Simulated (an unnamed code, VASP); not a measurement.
SrO in VASP and in the unnamed code

```
CELL_PARAMETERS angstrom
0.04455 2.62444 2.62444
2.62444 0.04455 2.62444
2.62444 2.62444 0.04455
ATOMIC_POSITIONS crystal
Sr 0.00000 0.00000 0.00000
O 0.50000 0.50000 0.50000
```

Change from the starting cell: shear_111 strain +2.6%.

Alike in both runs: task single point; functional HSE06; k mesh 6 × 6 × 6; no spin polarisation.

|  | VASP | unnamed code |
| --- | --- | --- |
| version | VASP 6.6.1 | unnamed code |
| potentials or method | VASP PAW PBE potentials, release 64 (Sr_sv, O) | plane waves, PAW |
| plane-wave cutoff (eV) | 520 | 420 |
| occupations | gaussian, width 0.01 eV | fixed |
| valence electrons in the cell | 16 | 16 |

|  | VASP | unnamed code | unnamed code less VASP |
| --- | --- | --- | --- |
| gap on the k mesh at the Fermi level (eV) | 4.72 | 4.77 | +0.048 |
| pressure (GPa) | -2.1 | -2.6 | -0.47 |
| traceless stress, the component that is largest in VASP (GPa) | -1.03 | -1.03 | +0.001 |

The unnamed code's warnings: stress exchange threshold loose, stress scf threshold loose.

Run times:

|  | VASP | unnamed code |
| --- | --- | --- |
| wall time | not given | 8.2 s |
| run on | 1 core | 4 threads |
| processor | virtual AMD Turin | not recorded |
| launch command | `mpirun -np 1 vasp_std > vasp.out` | `dft run input.yaml --threads 4 --pin off --max-ram 3686MiB --backend cpu --events-out ev --progress --plain --runs-dir out` |

Each time is that of a single run on a shared host, so it is rough. A run may also have computed things that aren't shown. The unnamed code was a development build. These times show the scale of the cost.
